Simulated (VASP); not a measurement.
Set up this calculation in VASP 6.6.1, as the native input.

```
Task                   : single point
Functional             : PBE
Potentials or basis    : VASP PAW PBE potentials, release 64 (O, C, S)
Cutoff                 : 520 eV
k mesh                 : 1 × 1 × 1
Occupations            : fermi-dirac, width 0.02 eV
Spin                   : no spin polarisation
Dipole correction      : no
Further INCAR settings : LREAL = Auto; ALGO = Normal; EDIFF = 1e-07; NBANDS = 63
```

The structure of CSO lies in POSCAR:

```
CSO
1.0
    7.9264080000      0.0000000000      0.0000000000
    0.0000000000      7.9264080000      0.0000000000
    0.0000000000      0.0000000000      7.9264080000
O C S
6 6 6
Direct
    0.2288300072      0.3969767895      0.5575413226
    0.6953464924      0.6488437133      0.2778181492
    0.5915794393      0.2648740766      0.6728142180
    0.9053533454      0.8240050222      0.1066561297
    0.2085938549      0.9991032508      0.4724712631
    0.8286603465      0.9213883514      0.5831266824
    0.1029091614      0.3977463688      0.6401007871
    0.5609098093      0.6112983334      0.2484353568
    0.4749566260      0.2736170028      0.7697181371
    0.8689938747      0.9627185479      0.1598706501
    0.2043927085      0.9091129298      0.5946451406
    0.7159611264      0.8699653109      0.6628853826
   -0.0666127709      0.4054547785      0.7476021926
    0.3612481215      0.6010919448      0.2655553436
    0.3471433719      0.2558283651      0.9189029886
    0.8259226626      1.1620522184      0.1893543709
    0.1860489644      0.8078186235      0.7646086348
    0.5799222044      0.7760513968      0.7837219583
```

These files were run (other wordings do the same):

INCAR

```
PREC     = Accurate       # precision mode
ENCUT    = 520            # plane-wave cutoff, eV
EDIFF    = 1E-7           # SCF threshold, eV
ISMEAR   = -1             # smearing method
SIGMA    = 0.02           # smearing width, eV
LREAL    = Auto         
LASPH    = T              # aspherical terms in the spheres
NELM     = 60             # most SCF steps
ALGO     = Normal         # electronic algorithm
ISIF     = 2              # what is computed and relaxed
LWAVE    = F              # write WAVECAR
LCHARG   = F              # write CHGCAR
GGA      = PE             # functional
NBANDS   = 63             # bands
```

KPOINTS

```
regular mesh
0
Gamma
  1 1 1
```

Potentials or basis: VASP PAW PBE potentials, release 64 (O, C, S).

Launch:

```sh
$ cat potpaw_PBE.64/O/POTCAR potpaw_PBE.64/C/POTCAR potpaw_PBE.64/S/POTCAR > POTCAR
$ mpirun -np 1 vasp_gam > vasp.out
```

Results of the run:

```
Pressure      : -1.2 GPa
Largest force : 6.111 eV/Å
```

Caveat: the k points lie up to 0.79 Å⁻¹ apart.

Wall time 2.5 min on 1 thread of Intel Xeon 8259CL, on a shared host, peak memory 0.45 GiB.
